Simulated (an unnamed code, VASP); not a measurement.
Two plane-wave programs on CuI

```xyz
2
Lattice="0.0000 3.0315 3.0315 3.0315 0.0000 3.0315 3.0315 3.0315 0.0000" Properties=species:S:1:pos:R:3 pbc="T T T"
Cu    4.5473    4.5473    4.5473
I     0.0000    0.0000    0.0000
```

Alike in both runs: task relaxation of cell and atoms; functional LDA; k mesh 14 × 14 × 14; occupations fermi-dirac, width 0.1 eV; no spin polarisation.

|  | VASP | unnamed code |
| --- | --- | --- |
| version | VASP 6.6.1 | unnamed code |
| potentials or method | VASP PAW LDA potentials, release 64 (Cu, I) | PAW with the unnamed code's default frozen-core files, scalar-relativistic |
| plane-wave cutoff (eV) | 600 | 420 |
| valence electrons in the cell | 18 | 36 |

```csv
,VASP,unnamed code,unnamed code less VASP
relaxed volume (Å³/atom),25.23,25.18,-0.047
relaxed length of the cell vector where the two differ most in proportion (Å),4.148,4.145,-0.0026
```

LDA's correlation is that of Perdew and Zunger in VASP and of Perdew and Wang (1992) in the unnamed code. VASP's potentials hold 18 valence electrons a cell and the unnamed code's 36, so a difference there can come from the potentials and not from the codes.

Neither program's run includes spin-orbit coupling.

Run times:

- unnamed code: 53 s of wall time on 1 thread of an Intel Xeon 6975P-C (Granite Rapids), started by `dft run input.yaml --threads 1 --pin off --max-ram 3072MiB --backend cpu --events-out ev --progress --plain --runs-dir out`.

Each run was timed once on a shared host, so it is rough. The unnamed code's time covers its whole relaxation, of 5 steps. The unnamed code was a development build.
